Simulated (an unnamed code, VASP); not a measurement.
**One calculation of Mg3TiN3, two programs**

INCAR

```
ALGO = Normal
EDIFF = 1E-6
ENCUT = 600
GGA = PE
GGA_COMPAT = False
ISIF = 2
ISMEAR = 0
LASPH = True
LCHARG = False
LREAL = False
LWAVE = False
NBANDS = 26
NELM = 120
PREC = Accurate
SIGMA = 0.1
```

File KPOINTS:

```
k-points
0
Gamma
  6 6 6
```

Contents of POSCAR:

```
Mg3TiN3
1.0
    3.0578158474      1.7654308026      2.5028098887
   -3.0578158474      1.7654308026      2.5028098887
    0.0000000000     -3.5308616052      2.5028098887
Mg Ti N
3 1 3
Direct
    0.5015583004      0.9967231874      0.5015583004
    0.9967231874      0.5015583004      0.5015583004
    0.5015583004      0.5015583004      0.9967231874
    0.0234807710      0.0234807710      0.0234807710
    0.9964211574      0.4839119368      0.9964211574
    0.4839119368      0.9964211574      0.9964211574
    0.9964211574      0.9964211574      0.4839119368
```

Input for the unnamed code:

```yaml
crystal:
  lattice:
    - [3.0578158474, 1.7654308026, 2.5028098887]
    - [-3.0578158474, 1.7654308026, 2.5028098887]
    - [0.0, -3.5308616052, 2.5028098887]
  atoms:
    - { symbol: Mg, position: [0.5015583004, 0.9967231874, 0.5015583004] }
    - { symbol: Mg, position: [0.9967231874, 0.5015583004, 0.5015583004] }
    - { symbol: Mg, position: [0.5015583004, 0.5015583004, 0.9967231874] }
    - { symbol: Ti, position: [0.023480771, 0.023480771, 0.023480771] }
    - { symbol: "N", position: [0.9964211574, 0.4839119368, 0.9964211574] }
    - { symbol: "N", position: [0.4839119368, 0.9964211574, 0.9964211574] }
    - { symbol: "N", position: [0.9964211574, 0.9964211574, 0.4839119368] }
basis:
  ecutwfc: 420
kpoints:
  mp_grid: { grid: [6, 6, 6] }
  band_path:
    path:
      - [[0.0, 0.0, 0.0], [0.5, 0.5, 0.5], [0.5016265, 0.4983735, 0.5]]
      - [[0.5, -0.4983735, 0.4983735], [0.5, 0.0, 0.0], [0.0, 0.0, 0.0], [0.49918675, -0.49918675, 0.0]]
      - [[0.50081325, 0.0, 0.49918675], [0.5, 0.0, 0.5], [0.0, 0.0, 0.0]]
    npoints: 14
hamiltonian:
  xc: pbe
scf:
  occupations: { method: gaussian, width: 0.1 }
  n_extra_bands: 17
output:
  forces: true
  stress: true
  eigenvalues: true
  populations: true
  dos: { projected: true, de: 0.02, nscf_kmesh: { grid: [8, 8, 8] } }
  bader: true
  write_density: true
  write_potential: true
  elf: true
  volumetric_format: npy
```

Alike in both runs: task single point; functional PBE; k mesh 6 × 6 × 6; occupations gaussian, width 0.1 eV; no spin polarisation.

|  | VASP | unnamed code |
| --- | --- | --- |
| version | VASP 6.6.1 | unnamed code |
| potentials or method | VASP PAW PBE potentials, release 64 (Mg, Ti_sv, N) | scalar-relativistic, plane waves, PAW |
| plane-wave cutoff (eV) | 600 | 420 |
| valence electrons in the cell | 33 | 57 |

The unnamed code gave:

```
gap on the k mesh at the Fermi level (eV) : none
pressure (GPa)                            : 0.0
rms of the force components (eV/Å)        : 0.000
```

**Question.** What did VASP give for the same quantities?

**Answer.** gap on the k mesh at the Fermi level (eV): none; pressure (GPa): -0.4; rms of the force components (eV/Å): 0.011.

Atom by atom the forces differ by 0.011 eV/Å (rms over components). A gap of «none» marks a metal or a gap that the smearing closes. The functional is the same, so the differences come from potentials, cutoffs and numerics. VASP's potentials hold 33 valence electrons a cell and the unnamed code's 57, so a difference there can come from the potentials and not from the codes.

How long it took:

|  | unnamed code | VASP |
| --- | --- | --- |
| wall time | 117 s | not given |
| run on | 1 thread | 1 core |
| processor | Intel Xeon at 2.7 GHz | AMD EPYC 9R45 (Zen 5) |
| launch command | `dft run input.yaml --threads 1 --pin off --max-ram 2560MiB --backend cpu --events-out ev --progress --plain --runs-dir out` | `mpirun -np 1 vasp_std > vasp.out` |

Each time is that of a single run on a host shared with other jobs, which can slow it. A time includes anything else that the run computed. The unnamed code was a development build. These times show the scale of the cost.
